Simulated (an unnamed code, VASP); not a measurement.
ZrIn2Se3 in VASP and in the unnamed code

File INCAR:

```
SYSTEM = ZrIn2Se3
PREC = Accurate
ENCUT = 600
EDIFF = 1E-7
ISMEAR = 0
SIGMA = 0.1
LREAL = .FALSE.
LASPH = .TRUE.
NELM = 80
ALGO = Normal
ISIF = 3
LWAVE = .FALSE.
LCHARG = .FALSE.
GGA = PE
IBRION = 2
NSW = 100
EDIFFG = -0.01
```

File KPOINTS:

```
Automatic mesh
0
G
  10 10 4
  0 0 0
```

File POSCAR:

```
ZrIn2Se3
1.0
    3.5139311387      0.0000000000      0.0000000000
    0.0000000000      3.5139311387      0.0000000000
    0.0000000000      0.0000000000     11.3046049627
Zr In Se
1 2 3
Direct
    0.5000000000      0.5000000000      0.5000000000
    0.5000000000      0.5000000000      0.8413276024
    0.5000000000      0.5000000000      0.1586723976
    0.0000000000      0.0000000000      0.0000000000
    0.0000000000      0.0000000000      0.6348380611
    0.0000000000      0.0000000000      0.3651619389
```

Input for the unnamed code:

```yaml
crystal:
  lattice:
    - [3.5139311387, 0.0, 0.0]
    - [0.0, 3.5139311387, 0.0]
    - [0.0, 0.0, 11.3046049627]
  atoms:
    - { symbol: Zr, position: [0.5, 0.5, 0.5] }
    - { symbol: In, position: [0.5, 0.5, 0.8413276024] }
    - { symbol: In, position: [0.5, 0.5, 0.1586723976] }
    - { symbol: Se, position: [0.0, 0.0, 0.0] }
    - { symbol: Se, position: [0.0, 0.0, 0.6348380611] }
    - { symbol: Se, position: [0.0, 0.0, 0.3651619389] }
basis:
  ecutwfc: 420
kpoints:
  mp_grid: { grid: [10, 10, 4] }
hamiltonian:
  xc: pbe
scf:
  occupations: { method: gaussian, width: 0.1 }
output:
  forces: true
  stress: true
  eigenvalues: true
relax:
  adjacent_minimum: "off"
  f_tol: 0.01
  max_steps: 80
  cell: { stress_tol: 0.05 }
```

Change from the starting cell: species swapped into the MgSc3Ru2 type (P4/mmm, No. 123).

Alike in both runs: task relaxation of cell and atoms; functional PBE; k mesh 10 × 10 × 4; occupations gaussian, width 0.1 eV; no spin polarisation.

|  | VASP | unnamed code |
| --- | --- | --- |
| version | VASP 6.6.1 | unnamed code |
| potentials or method | VASP PAW PBE potentials, release 64 (Zr_sv, In_d, Se) | scalar-relativistic, plane waves, PAW |
| plane-wave cutoff (eV) | 600 | 420 |
| valence electrons in the cell | 56 | 86 |

VASP gave:

```
gap on the k mesh at the Fermi level, each at its own relaxed structure (eV)  : none
relaxed volume (Å³/atom)                                                      : 23.19
relaxed length of the cell vector where the two differ most in proportion (Å) : 11.250
```

Question: Which values does the unnamed code return?

Answer: gap on the k mesh at the Fermi level, each at its own relaxed structure (eV): none; relaxed volume (Å³/atom): 23.13; relaxed length of the cell vector where the two differ most in proportion (Å): 11.223.

A gap of «none» marks a metal or a gap that the smearing closes. VASP's potentials hold 56 valence electrons a cell and the unnamed code's 86, so a difference there can come from the potentials and not from the codes.

Cost of the runs:

- unnamed code: 139 s of wall time on 1 thread of an Arm Neoverse V2, started by `dft run input.yaml --threads 1 --pin off --max-ram 2560MiB --backend cpu --events-out ev --progress --plain --runs-dir out`.

Each run was timed once on a host shared with other jobs, which can slow it. The unnamed code's time covers its whole relaxation, of 5 steps. The unnamed code was a development build.
